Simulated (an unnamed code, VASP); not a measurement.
# SnSe2 in VASP and in the unnamed code

Contents of POSCAR:

```
SnSe2
1.0
    1.8950115899      1.0940854516      6.0269125514
   -1.8950115899      1.0940854516      6.0269125514
    0.0000000000     -2.1881709031      6.0269125514
Sn Se
1 2
Direct
   -0.0002292499     -0.0002292499     -0.0002292499
    0.4278746926      0.4278746926      0.4278746926
    0.2390212240      0.2390212240      0.2390212240
```

The input INCAR.step1:

```
SYSTEM = SnSe2
PREC = Accurate
ENCUT = 520
EDIFF = 1E-5
ISMEAR = -1
SIGMA = 0.02
LREAL = .False.
LASPH = .True.
NELM = 100
ALGO = Normal
ISIF = 2
LWAVE = .True.
LCHARG = .False.
NBANDS = 20
GGA = PE
KPAR = 4
```

Contents of INCAR.step2:

```
SYSTEM = SnSe2
PREC = Accurate
ENCUT = 520
EDIFF = 1E-7
ISMEAR = -1
SIGMA = 0.02
LREAL = .False.
LASPH = .True.
NELM = 100
ALGO = Normal
ISIF = 2
LWAVE = .False.
LCHARG = .False.
GGA = PE
LHFCALC = .True.
HFSCREEN = 0.2079
PRECFOCK = Normal
NBANDS = 20
ISTART = 1
KPAR = 4
```

The input KPOINTS:

```
Automatic mesh
0
Gamma
  6 6 6
  0 0 0
```

Input for the unnamed code:

```yaml
crystal:
  lattice:
    - [1.8950115899, 1.0940854516, 6.0269125514]
    - [-1.8950115899, 1.0940854516, 6.0269125514]
    - [0.0, -2.1881709031, 6.0269125514]
  atoms:
    - { symbol: Sn, position: [-0.0002292499, -0.0002292499, -0.0002292499] }
    - { symbol: Se, position: [0.4278746926, 0.4278746926, 0.4278746926] }
    - { symbol: Se, position: [0.239021224, 0.239021224, 0.239021224] }
kpoints:
  mp_grid: { grid: [6, 6, 6] }
hamiltonian:
  xc: hse06
scf:
  occupations: { method: fermi_dirac, width: 0.02 }
  n_extra_bands: 4
output:
  forces: true
  stress: true
  eigenvalues: true
  write_density: true
  write_potential: true
  elf: true
  volumetric_format: npy
```

Alike in both runs: task single point; functional HSE06; k mesh 6 × 6 × 6; occupations fermi-dirac, width 0.02 eV; no spin polarisation.

|  | VASP | unnamed code |
| --- | --- | --- |
| version | VASP 6.6.1 | unnamed code |
| potentials or method | VASP PAW PBE potentials, release 64 (Sn_d, Se) | plane waves, PAW |
| plane-wave cutoff (eV) | 520 | 420 |
| valence electrons in the cell | 26 | 46 |

|  | VASP | unnamed code | unnamed code less VASP |
| --- | --- | --- | --- |
| pressure (GPa) | -0.3 | -0.2 | +0.12 |
| traceless stress, the component that is largest in VASP (GPa) | -0.24 | -0.26 | -0.016 |
| rms of the force components (eV/Å) | 0.115 | 0.108 | -0.0075 |

Atom by atom the forces differ by 0.007 eV/Å (rms over components). VASP's potentials hold 26 valence electrons a cell and the unnamed code's 46, so a difference there can come from the potentials and not from the codes. The unnamed code's warnings: filled band counts differ across k points, stress exchange threshold loose, stress scf threshold loose.

How long it took:

|  | VASP | unnamed code |
| --- | --- | --- |
| wall time | not given | 155 s |
| run on | 4 cores (one MPI rank each) | 2 threads |
| processor | Intel Xeon Platinum 8488C (Sapphire Rapids) | Arm Neoverse V1 |
| launch command | `mpirun -np 4 vasp_std > vasp.out` | `dft run input.yaml --threads 2 --pin off --max-ram 2211MiB --backend cpu --events-out ev --progress --plain --runs-dir out` |

Each time is that of a single run on a shared host, so it is rough. A time includes anything else that the run computed. The unnamed code was a development build. These times show the scale of the cost.
